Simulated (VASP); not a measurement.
Here is a VASP 6.6.1 calculation.

File INCAR:

```
  PREC = Accurate
  ENCUT = 520
  EDIFF = 1E-6
  ISMEAR = 0
  SIGMA = 0.05
  LREAL = F
  LASPH = T
  NELM = 60
  ALGO = Normal
  ISIF = 2
  LWAVE = F
  LCHARG = F
  GGA = PE
  NBANDS = 28
```

Contents of KPOINTS:

```
Automatic mesh
0
Gamma
  8 8 6
```

POSCAR

```
BiN
1.0
    4.0591498340      0.0000000000      0.0000000000
    0.0000000000      4.0591498340      0.0000000000
    0.0000000000      0.0000000000      5.6645695658
Bi N
2 2
Direct
    0.5000000000      0.0000000000      0.1958133150
    0.0000000000      0.5000000000      0.8041866850
    0.0000000000      0.0000000000      0.0000000000
    0.5000000000      0.5000000000      0.0000000000
```

Potentials or basis: VASP PAW PBE potentials, release 64 (Bi_d, N).

Launch:

```sh
$ cat potpaw_PBE.64/Bi_d/POTCAR potpaw_PBE.64/N/POTCAR > POTCAR
$ mpirun -np 1 vasp_std > vasp.out
```

Task: What does it give for the pressure?

Result: -0.4 GPa.

Task: What does it give for the largest force?

Result: 0.039 eV/Å.

Task: What does it give for the band gap on the k mesh?

Result: Zero (bands 20 and 21 overlap by 0.34 eV).

Forces in eV/Å, atoms in the order of the input:
```
Bi   0.000  0.000  0.039
Bi   0.000  0.000 -0.039
N    0.000  0.000  0.000
N    0.000  0.000  0.000
```

Caveat: spin-orbit coupling is left out, which moves the levels of the heavy elements; this functional lacks dispersion, which binds layers or chains, so the pressure and a relaxed spacing across them are unreliable.

Cost: the PBE single point behind this (4 atoms in its input) took 1.9 min of wall time on one MPI rank of Intel Xeon Platinum 8488C (Sapphire Rapids). The host was shared with other jobs, which can slow a run.
